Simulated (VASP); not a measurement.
# MnO (P1) in VASP: single point with PBE+U

Aim: the single point of MnO with PBE+U.

All numbers are computed with VASP 6.6.1; they aren't measurements. Logs are shortened: lines on timing, memory, paths and dates and some standing lists are left out, and cuts for length are marked.

### 1 The cell of the first run

The typed cell holds 4 atoms: a = 5.444 Å, b = 5.444 Å, c = 5.444 Å, α = 33.56°, β = 33.56°, γ = 33.56°.

### 2 Single point, PBE+U, collinear spin, antiferromagnetic start

INCAR reads:

```
SYSTEM = MnO
PREC = Accurate
ENCUT = 600
EDIFF = 1E-6
ISMEAR = -1
SIGMA = 0.05
LREAL = .False.
LASPH = .True.
NELM = 200
ALGO = Normal
ISIF = 2
LWAVE = .False.
LCHARG = .False.
ISPIN = 2
MAGMOM = 5 -5 0 0
LORBIT = 11
LMAXMIX = 4
LDAU = .True.
LDAUTYPE = 2
LDAUL = 2 -1
LDAUU = 6 0
LDAUJ = 0 0
LDAUPRINT = 1
GGA = PE
NBANDS = 31
GGA_COMPAT = .False.
```

KPOINTS reads:

```
Automatic mesh
0
Gamma
  2 2 2
  0 0 0
```

POSCAR reads:

```
MnO
1.0
    4.4450000000      2.2225000000      2.2225000000
    2.2225000000      4.4450000000      2.2225000000
    2.2225000000      2.2225000000      4.4450000000
Mn O
2 2
Direct
    0.0054724100      0.0053739300     -0.0053213800
    0.4950184600      0.5040259900      0.5028316400
    0.2520367600      0.2476976400      0.2512713300
    0.7512816200      0.7509744500      0.7459005900
```

Potentials or basis: VASP PAW PBE potentials, release 64 (Mn_pv, O).

Command:

```console
> cat potpaw_PBE.64/Mn_pv/POTCAR potpaw_PBE.64/O/POTCAR > POTCAR
> mpirun -np 1 vasp_std > vasp.out
```

OUTCAR:

```text
SYSTEM = MnO
   PREC = Accurate
   ENCUT = 600
   EDIFF = 1E-6
   ISMEAR = -1
   LREAL = .False.
   LASPH = .True.
   NELM = 200
   ISIF = 2
   ISPIN = 2
   LORBIT = 11
   GGA = PE

 ion  position               nearest neighbor table
   1  0.005  0.005  0.995-   4 2.20   4 2.20   4 2.21   3 2.22   3 2.24   3 2.25   2 3.11   2 3.13
                             2 3.14   2 3.14   2 3.16   2 3.17
   2  0.495  0.504  0.503-   3 2.21   4 2.22   3 2.22   3 2.24   4 2.24   4 2.25   1 3.11   1 3.13
                             1 3.14   1 3.14   1 3.16   1 3.17
   3  0.252  0.248  0.251-   2 2.21   2 2.22   1 2.22   2 2.24   1 2.24   1 2.25
   4  0.751  0.751  0.746-   1 2.20   1 2.20   1 2.21   2 2.22   2 2.24   2 2.25

  LATTYP: Found a trigonal (rhomboedric) cell.
 ALAT       =     5.4439909533
 COS(alpha) =     0.8333333333

  Lattice vectors:

 A1 = (   4.4450000000,   2.2225000000,   2.2225000000)
 A2 = (   2.2225000000,   4.4450000000,   2.2225000000)
 A3 = (   2.2225000000,   2.2225000000,   4.4450000000)

Analysis of symmetry for initial positions (statically):
=====================================================================
 Subroutine PRICEL returns:
 Original cell was already a primitive cell.

 Routine SETGRP: Setting up the symmetry group for a
 trigonal (rhombohedral) supercell.

 Subroutine GETGRP returns: Found  1 space group operations
 (whereof  1 operations were pure point group operations)
 out of a pool of 12 trial point group operations.

The static configuration has the point symmetry C_1 .

Analysis of symmetry for dynamics (positions and initial velocities):
=====================================================================
 Subroutine PRICEL returns:
 Original cell was already a primitive cell.

 Routine SETGRP: Setting up the symmetry group for a
 trigonal (rhombohedral) supercell.

 Subroutine GETGRP returns: Found  1 space group operations
 (whereof  1 operations were pure point group operations)
 out of a pool of 12 trial point group operations.

The dynamic configuration has the point symmetry C_1 .

Analysis of structural, dynamic, and magnetic symmetry:
=====================================================================
 Subroutine PRICEL returns:
 Original cell was already a primitive cell.

 Routine SETGRP: Setting up the symmetry group for a
 trigonal (rhombohedral) supercell.

 Subroutine GETGRP returns: Found  1 space group operations
 (whereof  1 operations were pure point group operations)
 out of a pool of 12 trial point group operations.

The overall configuration has the point symmetry C_1 .

 Subroutine INISYM returns: Found  1 space group operations
 (whereof  1 operations are pure point group operations),
 and found     1 'primitive' translations

----------------------------------------------------------------------------------------

                                     Primitive cell

  volume of cell :      43.9122

  direct lattice vectors                    reciprocal lattice vectors
     4.445000000  2.222500000  2.222500000     0.337457818 -0.112485939 -0.112485939
     2.222500000  4.445000000  2.222500000    -0.112485939  0.337457818 -0.112485939
     2.222500000  2.222500000  4.445000000    -0.112485939 -0.112485939  0.337457818

  length of vectors
     5.443990953  5.443990953  5.443990953     0.373073655  0.373073655  0.373073655

  position of ions in fractional coordinates (direct lattice)
     0.005472410  0.005373930  0.994678620
     0.495018460  0.504025990  0.502831640
     0.252036760  0.247697640  0.251271330
[... 133 lines left out ...]
  o =  0.0792  v =  0.0000  0.0000  0.0000  0.0000  0.0000  0.0455 -0.0300  0.9665 -0.0104 -0.2508      0.0000  0.0000  0.0000  0.0000  0.0000  0.0000  0.0000  0.0000  0.0000  0.0000
  o =  0.9430  v =  0.6354  0.5638 -0.0049  0.5276 -0.0025  0.0000  0.0000  0.0000  0.0000  0.0000      0.0000  0.0000  0.0000  0.0000  0.0000  0.0000  0.0000  0.0000  0.0000  0.0000
  o =  0.9438  v =  0.7307 -0.2185 -0.0122 -0.6467 -0.0076  0.0000  0.0000  0.0000  0.0000  0.0000      0.0000  0.0000  0.0000  0.0000  0.0000  0.0000  0.0000  0.0000  0.0000  0.0000
  o =  0.9438  v =  0.2494 -0.7964 -0.0018  0.5507  0.0180  0.0000  0.0000  0.0000  0.0000  0.0000      0.0000  0.0000  0.0000  0.0000  0.0000  0.0000  0.0000  0.0000  0.0000  0.0000
  o =  0.9846  v = -0.0056 -0.0134 -0.2404  0.0142 -0.9705  0.0000  0.0000  0.0000  0.0000  0.0000      0.0000  0.0000  0.0000  0.0000  0.0000  0.0000  0.0000  0.0000  0.0000  0.0000
  o =  0.9852  v =  0.0114 -0.0047  0.9706 -0.0009 -0.2405  0.0000  0.0000  0.0000  0.0000  0.0000      0.0000  0.0000  0.0000  0.0000  0.0000  0.0000  0.0000  0.0000  0.0000  0.0000

atom =   2  type =  1  l = 2

 onsite density matrix

spin component  1

  0.0163 -0.0004  0.0028 -0.0004 -0.0002
 -0.0004  0.0162 -0.0017 -0.0004  0.0023
  0.0028 -0.0017  0.0769 -0.0015  0.0003
 -0.0004 -0.0004 -0.0015  0.0161 -0.0023
 -0.0002  0.0023  0.0003 -0.0023  0.0780

spin component  2

  0.9436 -0.0001  0.0004 -0.0002 -0.0001
 -0.0001  0.9436 -0.0004 -0.0002  0.0002
  0.0004 -0.0004  0.9838 -0.0003  0.0001
 -0.0002 -0.0002 -0.0003  0.9435 -0.0002
 -0.0001  0.0002  0.0001 -0.0002  0.9844

 occupancies and eigenvectors

  o =  0.0154  v =  0.4951  0.5721  0.0087  0.6538  0.0041  0.0000  0.0000  0.0000  0.0000  0.0000      0.0000  0.0000  0.0000  0.0000  0.0000  0.0000  0.0000  0.0000  0.0000  0.0000
  o =  0.0164  v =  0.2183  0.6457 -0.0099 -0.7299 -0.0502  0.0000  0.0000  0.0000  0.0000  0.0000      0.0000  0.0000  0.0000  0.0000  0.0000  0.0000  0.0000  0.0000  0.0000  0.0000
  o =  0.0165  v =  0.8397 -0.5035 -0.0581 -0.1945  0.0141  0.0000  0.0000  0.0000  0.0000  0.0000      0.0000  0.0000  0.0000  0.0000  0.0000  0.0000  0.0000  0.0000  0.0000  0.0000
  o =  0.0770  v = -0.0458  0.0368 -0.9623  0.0137  0.2652  0.0000  0.0000  0.0000  0.0000  0.0000      0.0000  0.0000  0.0000  0.0000  0.0000  0.0000  0.0000  0.0000  0.0000  0.0000
  o =  0.0783  v =  0.0096  0.0284  0.2654 -0.0417  0.9628  0.0000  0.0000  0.0000  0.0000  0.0000      0.0000  0.0000  0.0000  0.0000  0.0000  0.0000  0.0000  0.0000  0.0000  0.0000
  o =  0.9433  v =  0.0000  0.0000  0.0000  0.0000  0.0000 -0.4827 -0.5706 -0.0055 -0.6644 -0.0015      0.0000  0.0000  0.0000  0.0000  0.0000  0.0000  0.0000  0.0000  0.0000  0.0000
  o =  0.9438  v =  0.0000  0.0000  0.0000  0.0000  0.0000 -0.4691 -0.4722  0.0050  0.7463  0.0045      0.0000  0.0000  0.0000  0.0000  0.0000  0.0000  0.0000  0.0000  0.0000  0.0000
  o =  0.9438  v =  0.0000  0.0000  0.0000  0.0000  0.0000 -0.7395  0.6718  0.0130 -0.0398 -0.0048      0.0000  0.0000  0.0000  0.0000  0.0000  0.0000  0.0000  0.0000  0.0000  0.0000
  o =  0.9838  v =  0.0000  0.0000  0.0000  0.0000  0.0000  0.0095 -0.0103  0.9747 -0.0057 -0.2229      0.0000  0.0000  0.0000  0.0000  0.0000  0.0000  0.0000  0.0000  0.0000  0.0000
  o =  0.9845  v =  0.0000  0.0000  0.0000  0.0000  0.0000 -0.0000  0.0022  0.2229 -0.0059  0.9748      0.0000  0.0000  0.0000  0.0000  0.0000  0.0000  0.0000  0.0000  0.0000  0.0000

 number of electron      38.0000001 magnetization      -0.0000067

 Free energy of the ion-electron system (eV)
  ---------------------------------------------------
  ext. energy  EPLUGINS =         0.00000000
  ---------------------------------------------------
  free energy    TOTEN  =       -29.55308135 eV

  energy without entropy =      -29.55308135  energy(sigma->0) =      -29.55308135

 E-fermi :   6.8749     XC(G=0): -11.7498

 val. band max:        5.8706908561   @ k =   0.5000   0.5000   0.5000
 cond. band min:       7.8684685731   @ k =   0.0000   0.0000   0.0000
 fundamental gap:      1.9977777170
 Fermi energy:         6.8749338966

 spin component 1

 k-point     1 :       0.0000    0.0000    0.0000
  band No.  band energies     occupation
      1     -42.8308      1.00000
      2     -42.7659      1.00000
      3     -42.7618      1.00000
      4     -37.9173      1.00000
      5     -37.8622      1.00000
      6     -37.8574      1.00000
[... 261 lines left out ...]
     30      22.2768      0.00000
     31      22.4090      0.00000
 Fermi energy:         6.8749338966

 spin component 2

 k-point     1 :       0.0000    0.0000    0.0000
  band No.  band energies     occupation
      1     -42.8858      1.00000
      2     -42.8275      1.00000
      3     -42.8229      1.00000
      4     -37.8645      1.00000
      5     -37.8016      1.00000
      6     -37.7971      1.00000
[... 261 lines left out ...]
     30      22.3078      0.00000
     31      22.3702      0.00000

------------------------ aborting loop because EDIFF is reached ----------------------------------------

  FORCE on cell =-STRESS in cart. coord.  units (eV):
  Direction    XX          YY          ZZ          XY          YZ          ZX
  --------------------------------------------------------------------------------------
  -------------------------------------------------------------------------------------
  Total        2.0642605      2.0776345      2.0559159     -1.0856721     -1.0863820     -1.0852991
  in kB       75.3164404     75.8044017     75.0119790    -39.6117424    -39.6376467    -39.5981326
  external PRESSURE =      75.3776070 kB  Pullay stress =       0.0000000 kB

 VOLUME and BASIS-vectors are now :
 -----------------------------------------------------------------------------
  energy-cutoff  :      600.00
  volume of cell :       43.91
      direct lattice vectors                 reciprocal lattice vectors
     4.445000000  2.222500000  2.222500000     0.337457818 -0.112485939 -0.112485939
     2.222500000  4.445000000  2.222500000    -0.112485939  0.337457818 -0.112485939
     2.222500000  2.222500000  4.445000000    -0.112485939 -0.112485939  0.337457818

 POSITION                                       TOTAL-FORCE (eV/Angst)
 -----------------------------------------------------------------------------------
      2.24694      2.24672      4.44545        -0.167992     -0.174842     -0.088717
      4.43810      4.45812      4.45546         0.117801      0.020255      0.020842
      2.22926      2.21962      2.22756        -0.037397      0.035734     -0.048539
      6.66625      6.66557      6.65429         0.087588      0.118852      0.116415
 -----------------------------------------------------------------------------------
    total drift:                                0.000190      0.000092      0.000085

  FREE ENERGIE OF THE ION-ELECTRON SYSTEM (eV)
  ---------------------------------------------------
  free  energy   TOTEN  =       -29.5530813511 eV

  energy  without entropy=      -29.5530813500  energy(sigma->0) =      -29.55308135

 total charge

# of ion       s       p       d       tot
------------------------------------------
    1        0.189   6.184   4.986  11.359
    2        0.188   6.181   4.982  11.351
    3        1.535   3.498   0.000   5.033
    4        1.535   3.504   0.000   5.039
--------------------------------------------------
tot          3.446  19.367   9.969  32.782

 magnetization (x)

# of ion       s       p       d       tot
------------------------------------------
    1        0.030   0.023   4.584   4.636
    2       -0.030  -0.023  -4.585  -4.637
    3        0.000  -0.003   0.000  -0.003
    4       -0.000   0.004   0.000   0.004
--------------------------------------------------
tot          0.000   0.001  -0.001   0.000
```

It used 120 s of CPU time on 1 thread of Intel Xeon 8481C (shared host).

What came out:

```yaml
Free_energy: -29.5531 eV
Pressure: 7.5 GPa
Largest_force: 0.258 eV/Å
Band_gap_on_the_k_mesh: 2.00 eV
Net_moment: 0.00 μB per cell
Site_moments: Mn +4.64, -4.64; O -0.00, +0.00 μB
Valence_electrons_inside_the_program's_atomic_spheres: Mn 11.36, 11.35; O 5.03, 5.04
```

Forces on the atoms (eV/Å):
```
Mn  -0.168 -0.175 -0.089
Mn   0.118  0.020  0.021
O   -0.037  0.036 -0.049
O    0.088  0.119  0.116
```

Stress tensor (GPa, compression positive):
```
 7.53 -3.96 -3.96
-3.96  7.58 -3.96
-3.96 -3.96  7.50
```

Eigenvalues of the final occupation matrices:
```csv
site,spin,trace,eigenvalues
site 1 d,1,4.80,0.94 0.94 0.94 0.98 0.99
site 1 d,2,0.21,0.02 0.02 0.02 0.08 0.08
site 2 d,1,0.20,0.02 0.02 0.02 0.08 0.08
site 2 d,2,4.80,0.94 0.94 0.94 0.98 0.98
```

Caveat: the k points lie up to 1.17 Å⁻¹ apart, too coarse for converged energies, forces and pressures. The state reached can hang on the start; a lower one may exist.
